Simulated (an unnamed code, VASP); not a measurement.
## Two plane-wave programs on ZnHg

The input INCAR:

```
PREC = Accurate
ENCUT = 500
EDIFF = 1E-7
ISMEAR = 0
SIGMA = 0.1
LREAL = F
LASPH = T
NELM = 120
ALGO = Normal
ISIF = 3
LWAVE = F
LCHARG = F
GGA = PE
IBRION = 2
NSW = 100
EDIFFG = -0.005
GGA_COMPAT = F
NELMIN = 4
```

File KPOINTS:

```
Automatic mesh
0
Gamma
  15 15 8
```

Contents of POSCAR:

```
ZnHg
1.0
    3.3527762640      0.0000000000      0.0000000000
   -1.6763881320      2.9035894178      0.0000000000
    0.0000000000      0.0000000000      5.3147121137
Zn Hg
1 1
Direct
    0.6666666667      0.3333333333      0.5000000000
    0.3333333333      0.6666666667      0.0000000000
```

Input for the unnamed code:

```yaml
crystal:
  lattice:
    - [3.352776264, 0.0, 0.0]
    - [-1.676388132, 2.9035894178, 0.0]
    - [0.0, 0.0, 5.3147121137]
  atoms:
    - { symbol: Zn, position: [0.6666666667, 0.3333333333, 0.5] }
    - { symbol: Hg, position: [0.3333333333, 0.6666666667, 0.0] }
basis:
  ecutwfc: 420
kpoints:
  mp_grid: { grid: [15, 15, 8] }
hamiltonian:
  xc: pbe
scf:
  occupations: { method: gaussian, width: 0.1 }
output:
  forces: true
  stress: true
  eigenvalues: true
relax:
  adjacent_minimum: "off"
  f_tol: 0.005
  max_steps: 80
  cell: { stress_tol: 0.05 }
```

Alike in both runs: task relaxation of cell and atoms; functional PBE; k mesh 15 × 15 × 8; occupations gaussian, width 0.1 eV; no spin polarisation.

|  | VASP | unnamed code |
| --- | --- | --- |
| version | VASP 6.6.1 | unnamed code |
| potentials or method | VASP PAW PBE potentials, release 64 (Zn, Hg), cutoff 500 eV | scalar-relativistic, plane waves, PAW |
| valence electrons in the cell | 24 | 32 |

|  | VASP | unnamed code | unnamed code less VASP |
| --- | --- | --- | --- |
| gap on the k mesh at the Fermi level, each at its own relaxed structure (eV) | none | none | - |
| relaxed volume (Å³/atom) | 21.07 | 20.94 | -0.129 |
| relaxed cell length with the largest relative difference (Å) | 3.385 | 3.377 | -0.0076 |

A gap of «none» marks a metal or a gap that the smearing closes. VASP's potentials hold 24 valence electrons a cell and the unnamed code's 32, so a difference there can come from the potentials and not from the codes.

Spin-orbit coupling is off throughout. Noted on VASP's run: the volume moved by over 15 %.
